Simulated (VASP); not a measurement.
# MgI2: single point with r2SCAN

The system is MgI2.

```xyz
3
Lattice="4.1572 0.0000 0.0000 -2.0786 3.6003 0.0000 0.0000 0.0000 6.8733" Properties=species:S:1:pos:R:3 pbc="T T T"
Mg    0.0000    0.0000    0.0000
I     0.0000    2.4002    1.6676
I     2.0786    1.2001    5.2057
```

| Item | Value |
| --- | --- |
| Program | VASP 6.6.1 |
| Task | single point |
| Functional | r2SCAN |
| Potentials or basis | VASP PAW PBE potentials, release 64 (Mg, I) |
| Cutoff | 520 eV |
| k mesh | 12 × 12 × 4 |
| Occupations | gaussian, width 0.01 eV |
| Spin | no spin polarisation |
| Dipole correction | no |
| Further INCAR settings | ALGO = Normal; EDIFF = 1e-06; NBANDS = 15 |

* Pressure: 0.5 GPa
* Largest force: 0.043 eV/Å
* Band gap on the k mesh: 4.10 eV (least direct gap 4.48 eV)

Forces on the atoms (eV/Å):
```
Mg   0.000  0.000  0.000
I    0.000  0.000 -0.043
I    0.000  0.000  0.043
```

Stress tensor (GPa, compression positive):
```
0.48 0.00 0.00
0.00 0.48 0.00
0.00 0.00 0.56
```

Levels at points of the mesh, in eV from the valence-band top:
```
           k point  band 4  band 5  band 6  band 7  band 8  band 9  band 10  band 11  band 12  band 13
(0.00, 0.00, 0.00)   -0.49   -0.49   -0.09   -0.09    0.00    4.48     5.41     7.28     7.28     8.10
(0.50, 0.00, 0.00)   -2.87   -1.90   -1.43   -0.92   -0.49    4.20     5.96     6.01     7.52     8.66
(0.00, 0.00, 0.50)   -1.46   -0.39   -0.39   -0.20   -0.20    5.40     5.53     7.09     7.09     8.39
(0.50, 0.00, 0.50)   -3.26   -1.25   -1.15   -0.83   -0.73    4.13     5.76     6.23     6.62     8.36
```

Wall time 8.8 min on 1 thread of Oxide Virtual Turin-like Processor (shared host), peak memory 0.27 GiB.

Caveat: the PAW data sets were made with another functional, which shifts forces and pressure a little; spin-orbit coupling is left out, which moves the levels of the heavy elements. A k mesh can miss the band edges.
